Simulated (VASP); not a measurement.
A run of VASP 6.6.1:

The input INCAR:

```
SYSTEM = BaTiO3
  ALGO = Normal
  EDIFF = 1E-6
  ENCUT = 520
  GGA = PE
  ISIF = 2
  ISMEAR = 0
  LASPH = .True.
  LCHARG = .False.
  LDAU = .True.
  LDAUJ = 0 0 0
  LDAUL = -1 2 -1
  LDAUPRINT = 1
  LDAUTYPE = 2
  LDAUU = 0 4 0
  LMAXMIX = 4
  LREAL = .False.
  LWAVE = .False.
  NBANDS = 28
  NELM = 150
  PREC = Accurate
  SIGMA = 0.05
```

File KPOINTS:

```
k-points
0
Gamma
  6 6 6
  0 0 0
```

POSCAR

```
BaTiO3
1.0
    4.0082194746      0.0000000000      0.0000000000
    0.0000000000      2.8732814721      2.8859183788
    0.0000000000     -2.8732814721      2.8859183788
Ba Ti O
1 1 3
Direct
    0.0000000000      0.0080771845      0.0080771845
    0.5000000000      0.5197092871      0.5197092871
    0.0149205209      0.4907888295      0.4907888295
    0.5000000000      0.4938075372      0.9829991522
    0.5000000000      0.9829991522      0.4938075372
```

Potentials or basis: VASP PAW PBE potentials, release 64 (Ba_sv, Ti_sv, O).

Run with:

```console
$ cat potpaw_PBE.64/Ba_sv/POTCAR potpaw_PBE.64/Ti_sv/POTCAR potpaw_PBE.64/O/POTCAR > POTCAR
$ mpirun -np 1 vasp_std > vasp.out
```

Hardware: 1 thread of Intel(R) Xeon(R) 6975P-C (Granite Rapids), on a shared host.

**Question.** How long does it take, and how much memory?

**Answer.** It took 60 s on 1 thread of Intel(R) Xeon(R) 6975P-C (Granite Rapids), with other jobs on the host, peak memory 0.26 GiB. Counts: scf iterations 17, k points 68.
